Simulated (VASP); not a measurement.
# InSbO (P-6m2) in VASP: further runs, part 2 of 2

VASP 6.6.1.

### Step 4. Relaxation of cell and atoms, PBE

This run uses another cell than the first one, of 23.57 Å³/atom.

File INCAR:

```
ALGO = Normal
EDIFF = 1E-7
EDIFFG = -0.01
ENCUT = 600
GGA = PE
IBRION = 2
ISIF = 3
ISMEAR = 0
LASPH = True
LCHARG = False
LREAL = False
LWAVE = False
NELM = 80
NSW = 100
PREC = Accurate
SIGMA = 0.1
```

File KPOINTS:

```
k-points
0
Gamma
  12 12 8
```

File POSCAR:

```
InSbO
1.0
    3.8602671587      0.0000000000      0.0000000000
   -1.9301335794      3.3430894249      0.0000000000
    0.0000000000      0.0000000000      5.4784867503
In Sb O
1 1 1
Direct
    0.0000000000      0.0000000000      0.0000000000
    0.3333333333      0.6666666667      0.5000000000
    0.6666666667      0.3333333333      0.5000000000
```

Potentials or basis: VASP PAW PBE potentials, release 64 (In_d, Sb, O).

Started as:

```bash
$ cat potpaw_PBE.64/In_d/POTCAR potpaw_PBE.64/Sb/POTCAR potpaw_PBE.64/O/POTCAR > POTCAR
$ mpirun -np 1 vasp_std > vasp.out
```

OUTCAR:

```text
EDIFF = 1E-7
   EDIFFG = -0.01
   ENCUT = 600
   GGA = PE
   IBRION = 2
   ISIF = 3
   ISMEAR = 0
   LASPH = True
   LREAL = False
   NELM = 80
   NSW = 100
   PREC = Accurate

 ion  position               nearest neighbor table
   1  0.000  0.000  0.000-   2 3.53   2 3.53   2 3.53   2 3.53   2 3.53   2 3.53
   2  0.333  0.667  0.500-   3 2.23   3 2.23   3 2.23   1 3.53   1 3.53   1 3.53   1 3.53   1 3.53
                             1 3.53
   3  0.667  0.333  0.500-   2 2.23   2 2.23   2 2.23

  LATTYP: Found a hexagonal cell.
 ALAT       =     3.8602671587
 C/A-ratio  =     1.4191988598

  Lattice vectors:

 A1 = (   3.8602671587,   0.0000000000,   0.0000000000)
 A2 = (  -1.9301335794,   3.3430894249,   0.0000000000)
 A3 = (   0.0000000000,   0.0000000000,   5.4784867503)

Analysis of symmetry for initial positions (statically):
=====================================================================
 Subroutine PRICEL returns:
 Original cell was already a primitive cell.

 Routine SETGRP: Setting up the symmetry group for a
 hexagonal supercell.

 Subroutine GETGRP returns: Found 12 space group operations
 (whereof 12 operations were pure point group operations)
 out of a pool of 24 trial point group operations.

The static configuration has the point symmetry D_3h.

Analysis of symmetry for dynamics (positions and initial velocities):
=====================================================================
 Subroutine PRICEL returns:
 Original cell was already a primitive cell.

 Routine SETGRP: Setting up the symmetry group for a
 hexagonal supercell.

 Subroutine GETGRP returns: Found 12 space group operations
 (whereof 12 operations were pure point group operations)
 out of a pool of 24 trial point group operations.

The dynamic configuration has the point symmetry D_3h.

 Subroutine INISYM returns: Found 12 space group operations
 (whereof 12 operations are pure point group operations),
 and found     1 'primitive' translations

[... 127 lines left out ...]
 conjugate gradient relaxation of ions
 non-spin polarized calculation
 Gauss-broadening in eV      SIGMA  =   0.10
  energy-cutoff  :      600.00
  volume of cell :       70.70
 maximum number of plane-waves:      2386
 NGX is ok and might be reduce to    32

--------------------------------------- Ionic step        1  -------------------------------------------

 number of electron      23.9999996 magnetization

 Free energy of the ion-electron system (eV)
  ---------------------------------------------------
  ext. energy  EPLUGINS =         0.00000000
  ---------------------------------------------------
  free energy    TOTEN  =       -12.48625750 eV

  energy without entropy =      -12.47740282  energy(sigma->0) =      -12.48183016

------------------------ aborting loop because EDIFF is reached ----------------------------------------

  FORCE on cell =-STRESS in cart. coord.  units (eV):
  Direction    XX          YY          ZZ          XY          YZ          ZX
  --------------------------------------------------------------------------------------
  -------------------------------------------------------------------------------------
  Total       -0.0997606     -0.0997606     -0.1489269      0.0000000      0.0000000      0.0000000
  in kB       -2.2607032     -2.2607032     -3.3748749      0.0000000      0.0000000      0.0000000
  external PRESSURE =      -2.6320938 kB  Pullay stress =       0.0000000 kB
[... 172 lines left out ...]
--------------------------------------- Ionic step        6  -------------------------------------------

 number of electron      24.0000003 magnetization

 Free energy of the ion-electron system (eV)
  ---------------------------------------------------
  ext. energy  EPLUGINS =         0.00000000
  ---------------------------------------------------
  free energy    TOTEN  =       -12.48773538 eV

  energy without entropy =      -12.47857832  energy(sigma->0) =      -12.48315685

 E-fermi :   6.4470     XC(G=0):  -9.6246

 val. band max:        6.4368717721   @ k =   0.3333   0.0833   0.5000
 cond. band min:       6.4532434104   @ k =   0.4167   0.0000   0.5000
 fundamental gap:      0.0163716383
 Fermi energy:         6.4469721108

 k-point     1 :       0.0000    0.0000    0.0000
  band No.  band energies     occupation
      1     -12.8467      2.00000
      2      -8.4608      2.00000
      3      -8.4341      2.00000
      4      -8.4341      2.00000
      5      -8.3944      2.00000
      6      -8.3944      2.00000
[... 433 lines left out ...]
      3      -8.4331      2.00000
      4      -8.4111      2.00000
      5      -8.4028      2.00000
      6      -8.3719      2.00000
[... 8 lines left out ...]
     15       9.2576      0.00000
     16      10.3530      0.00000

 [... further k-points ...]

------------------------ aborting loop because EDIFF is reached ----------------------------------------

  FORCE on cell =-STRESS in cart. coord.  units (eV):
  Direction    XX          YY          ZZ          XY          YZ          ZX
  --------------------------------------------------------------------------------------
  -------------------------------------------------------------------------------------
  Total        0.0191950      0.0191950     -0.0007611     -0.0000000     -0.0000000     -0.0000000
  in kB        0.4421694      0.4421694     -0.0175332     -0.0000000     -0.0000000     -0.0000000
  external PRESSURE =       0.2889352 kB  Pullay stress =       0.0000000 kB
[... 18 lines left out ...]
  FREE ENERGIE OF THE ION-ELECTRON SYSTEM (eV)
  ---------------------------------------------------
  free  energy   TOTEN  =       -12.4877353793 eV

  energy  without entropy=      -12.4785783155  energy(sigma->0) =      -12.48315685

 reached required accuracy - stopping structural energy minimisation
```

OSZICAR:

```text
N       E                     dE             d eps       ncg     rms          rms(c)
[... 59 lines left out ...]
DAV:   2    -0.124964949183E+02    0.20142E-01   -0.12223E-01  4072   0.290E+00    0.544E-01
DAV:   3    -0.124905666147E+02    0.59283E-02   -0.23294E-02  4144   0.124E+00    0.315E-01
DAV:   4    -0.124877825177E+02    0.27841E-02   -0.57242E-03  4352   0.893E-01    0.108E-01
DAV:   5    -0.124877459045E+02    0.36613E-04   -0.55407E-04  3952   0.240E-01    0.721E-02
DAV:   6    -0.124877394495E+02    0.64550E-05   -0.14339E-04  4432   0.116E-01    0.315E-02
DAV:   7    -0.124877354044E+02    0.40451E-05   -0.47694E-05  4088   0.471E-02    0.780E-03
DAV:   8    -0.124877353356E+02    0.68751E-07   -0.33854E-06  3376   0.154E-02    0.201E-03
DAV:   9    -0.124877353793E+02   -0.43684E-07   -0.32057E-07  3280   0.417E-03
   6 F= -.12487735E+02 E0= -.12483157E+02  d E =-.112358E-02
```

Run time: 3.2 min. Hardware: 1 thread of Intel Xeon 6975P-C (Granite Rapids), shared host; peak memory 0.34 GiB.

Results:

```yaml
Free_energy: -12.4877 eV
Relaxed_volume: 23.18 Å³/atom
Relaxed_cell: a = 3.871 Å, b = 3.871 Å, c = 5.359 Å, α = 90.00°, β = 90.00°, γ = 120.00°
Space_group_after_relaxing_to_0.1_Å: P-6m2 (No. 187)
Energy_gained_by_relaxing: 0.5 meV/atom
Ionic_steps: 6
Pressure_after_relaxing: 0.0 GPa
Band_gap_on_the_k_mesh: zero (bands 12 and 13 overlap by 3.04 eV)
```

Step by step:
```csv
step,energy change (eV),largest force (eV/Å),pressure (GPa),volume (Å³)
1,0.0000,0.0000,-0.26,70.70
2,-0.0004,0.0000,0.02,70.31
3,-0.0004,0.0000,0.03,70.29
4,-0.0006,0.0000,0.03,70.22
5,-0.0010,0.0000,0.02,70.00
6,-0.0015,0.0000,0.03,69.55
```

Final structure:
```yaml
crystal:
  lattice:
    - [3.87120, 0.00000, 0.00000]
    - [-1.93560, 3.35256, 0.00000]
    - [0.00000, 0.00000, 5.35907]
  atoms:
    - { symbol: In, position: [0.00000, 0.00000, 0.00000] }
    - { symbol: Sb, position: [0.33333, 0.66667, 0.50000] }
    - { symbol: O, position: [0.66667, 0.33333, 0.50000] }
```

Levels at points of the mesh, in eV from the Fermi level:
```
           k point  band 10  band 11  band 12  band 13  band 14  band 15
(0.00, 0.00, 0.00)    -5.03    -4.64    -0.34     1.94     1.94     5.88
(0.50, 0.00, 0.00)    -3.80    -2.85    -1.29    -0.29     2.15     2.45
(0.00, 0.00, 0.50)    -5.02    -2.89     2.27     2.31     2.32     2.32
(0.50, 0.00, 0.50)    -4.39    -3.33    -1.48     0.04     2.82     3.12
```

Caveat: spin-orbit coupling is left out, which moves the levels of the heavy elements.

### Step 5. Relaxation of cell and atoms, PBE

File INCAR:

```
SYSTEM = InSbO
ALGO = Normal
EDIFF = 1E-6
EDIFFG = -0.01
ENCUT = 600
GGA = PE
IBRION = 2
ISIF = 3
ISMEAR = 0
LASPH = .TRUE.
LCHARG = .FALSE.
LREAL = .FALSE.
LWAVE = .FALSE.
NELM = 80
NSW = 100
PREC = Accurate
SIGMA = 0.1
```

File KPOINTS:

```
k-points
0
G
  12 12 10
  0 0 0
```

File POSCAR:

```
InSbO
1.0
    3.8857908799      0.0000000000      0.0000000000
   -1.9428954400      3.3651936158      0.0000000000
    0.0000000000      0.0000000000      5.3398177490
In Sb O
1 1 1
Direct
    0.0000000000      0.0000000000      0.0000000000
    0.3333333333      0.6666666667      0.5000000000
    0.6666666667      0.3333333333      0.5000000000
```

Potentials or basis: VASP PAW PBE potentials, release 64 (In_d, Sb, O).

Started as:

```bash
$ cat potpaw_PBE.64/In_d/POTCAR potpaw_PBE.64/Sb/POTCAR potpaw_PBE.64/O/POTCAR > POTCAR
$ mpirun -np 1 vasp_std > vasp.out
```

OUTCAR:

```text
SYSTEM = InSbO
   EDIFF = 1E-6
   EDIFFG = -0.01
   ENCUT = 600
   GGA = PE
   IBRION = 2
   ISIF = 3
   ISMEAR = 0
   LASPH = .TRUE.
   LREAL = .FALSE.
   NELM = 80
   NSW = 100
   PREC = Accurate

 ion  position               nearest neighbor table
   1  0.000  0.000  0.000-   2 3.49   2 3.49   2 3.49   2 3.49   2 3.49   2 3.49
   2  0.333  0.667  0.500-   3 2.24   3 2.24   3 2.24   1 3.49   1 3.49   1 3.49   1 3.49   1 3.49
                             1 3.49
   3  0.667  0.333  0.500-   2 2.24   2 2.24   2 2.24

  LATTYP: Found a hexagonal cell.
 ALAT       =     3.8857908799
 C/A-ratio  =     1.3741907154

  Lattice vectors:

 A1 = (   3.8857908799,   0.0000000000,   0.0000000000)
 A2 = (  -1.9428954400,   3.3651936158,   0.0000000000)
 A3 = (   0.0000000000,   0.0000000000,   5.3398177490)

[... 374 lines left out ...]

 E-fermi :   6.3864     XC(G=0):  -9.5980

 val. band max:        6.3758984683   @ k =   0.4167   0.0833   0.1000
 cond. band min:       6.3902083903   @ k =   0.0000   0.0000   0.2000
 fundamental gap:      0.0143099220
 Fermi energy:         6.3863615387

 k-point     1 :       0.0000    0.0000    0.0000
  band No.  band energies     occupation
      1     -12.9435      2.00000
      2      -8.5068      2.00000
      3      -8.4764      2.00000
      4      -8.4764      2.00000
      5      -8.4382      2.00000
      6      -8.4382      2.00000
[... 433 lines left out ...]
      3      -8.4771      2.00000
      4      -8.4552      2.00000
      5      -8.4465      2.00000
      6      -8.4133      2.00000
[... 8 lines left out ...]
     15       9.2444      0.00000
     16      10.0909      0.00000

 [... further k-points ...]

------------------------ aborting loop because EDIFF is reached ----------------------------------------

  FORCE on cell =-STRESS in cart. coord.  units (eV):
  Direction    XX          YY          ZZ          XY          YZ          ZX
  --------------------------------------------------------------------------------------
  -------------------------------------------------------------------------------------
  Total        0.0016783      0.0016783     -0.0016002     -0.0000000     -0.0000000      0.0000000
  in kB        0.0384440      0.0384440     -0.0366546     -0.0000000     -0.0000000      0.0000000
  external PRESSURE =       0.0134111 kB  Pullay stress =       0.0000000 kB
[... 18 lines left out ...]
  FREE ENERGIE OF THE ION-ELECTRON SYSTEM (eV)
  ---------------------------------------------------
  free  energy   TOTEN  =       -12.4877404570 eV

  energy  without entropy=      -12.4794014602  energy(sigma->0) =      -12.48357096

 reached required accuracy - stopping structural energy minimisation
```

OSZICAR:

```text
N       E                     dE             d eps       ncg     rms          rms(c)
DAV:   1     0.197125830153E+03    0.19713E+03   -0.12119E+04  3648   0.175E+03
DAV:   2     0.449708235120E+01   -0.19263E+03   -0.18975E+03  4568   0.389E+02
DAV:   3    -0.141325595494E+02   -0.18630E+02   -0.18362E+02  4392   0.116E+02
DAV:   4    -0.146763573758E+02   -0.54380E+00   -0.54201E+00  4520   0.240E+01
[... 98 lines left out ...]
DAV:   3    -0.124878262614E+02    0.29795E-03   -0.17932E-03  4816   0.356E-01    0.549E-02
DAV:   4    -0.124877503020E+02    0.75959E-04   -0.26312E-04  4640   0.208E-01    0.261E-02
DAV:   5    -0.124877443292E+02    0.59728E-05   -0.23858E-05  5192   0.415E-02    0.171E-02
DAV:   6    -0.124877412100E+02    0.31192E-05   -0.55702E-06  3648   0.248E-02    0.527E-03
DAV:   7    -0.124877404570E+02    0.75300E-06   -0.17490E-06  1984   0.106E-02
  12 F= -.12487740E+02 E0= -.12483571E+02  d E =-.503815E-04
```

Wall time 5.8 min (1 thread of Intel Xeon 6975P-C (Granite Rapids), shared host); peak memory 0.37 GiB.

What came out:

```
Free energy                           : -12.4877 eV
Relaxed volume                        : 23.31 Å³/atom
Relaxed cell                          : a = 3.863 Å, b = 3.863 Å, c = 5.411 Å, α = 90.00°, β = 90.00°, γ = 120.00°
Space group after relaxing (to 0.1 Å) : P-6m2 (No. 187)
Energy gained by relaxing             : 0.3 meV/atom
Ionic steps                           : 12
Pressure after relaxing               : 0.0 GPa
Band gap on the k mesh                : zero (bands 12 and 13 overlap by 2.90 eV)
```

Step by step:
| step | energy change (eV) | largest force (eV/Å) | pressure (GPa) | volume (Å³) |
| --- | --- | --- | --- | --- |
| 1 | 0.0000 | 0.0000 | -0.37 | 69.83 |
| 2 | -0.0006 | 0.0000 | 0.14 | 69.28 |
| 3 | -0.0006 | 0.0000 | 0.03 | 69.39 |
| 4 | -0.0006 | 0.0000 | 0.04 | 69.40 |
| 5 | -0.0005 | 0.0000 | -0.18 | 69.61 |
| 6 | -0.0006 | 0.0000 | -0.03 | 69.41 |
| 7 | -0.0007 | 0.0000 | 0.01 | 69.42 |
| 8 | -0.0007 | 0.0000 | 0.05 | 69.47 |
| 9 | -0.0008 | 0.0000 | 0.09 | 69.55 |
| 10 | -0.0009 | 0.0000 | 0.12 | 69.72 |
| 11 | -0.0009 | 0.0000 | 0.09 | 69.78 |
| 12 | -0.0010 | 0.0000 | 0.00 | 69.94 |

Final structure:
```
CELL_PARAMETERS angstrom
3.86328 0.00000 0.00000
-1.93164 3.34570 0.00000
0.00000 0.00000 5.41142
ATOMIC_POSITIONS crystal
In 0.00000 0.00000 0.00000
Sb 0.33333 0.66667 0.50000
O 0.66667 0.33333 0.50000
```

Caveat: spin-orbit coupling is left out, which moves the levels of the heavy elements.

### Step 6. Summary

```tsv
task	cell	k mesh	cutoff (eV)	gap on the mesh (eV)	pressure (GPa)	relaxed volume (Å³/atom)
single point	a = 3.881, b = 3.881, c = 5.357 Å, angles 90.0, 90.0, 120.0°, 3 atoms	12 × 12 × 10	520	none	-0.3	-
single point	a = 3.886, b = 3.886, c = 5.340 Å, angles 90.0, 90.0, 120.0°, 3 atoms	12 × 12 × 8	520	none	-0.3	-
relaxation of cell and atoms	relaxed from a = 3.860, b = 3.860, c = 5.478 Å, angles 90.0, 90.0, 120.0°, 3 atoms	12 × 12 × 8	600	none	0.0	23.18
relaxation of cell and atoms	relaxed from a = 3.886, b = 3.886, c = 5.340 Å, angles 90.0, 90.0, 120.0°, 3 atoms	12 × 12 × 10	600	none	0.0	23.31
```

Alike in all rows: level PBE; potentials or basis VASP PAW PBE potentials, release 64 (In_d, Sb, O); no spin polarisation; smearing gaussian 0.1 eV.

Caveats: spin-orbit coupling is left out, which moves the levels of the heavy elements.

Absolute energies hang on the potentials; compare differences alone.
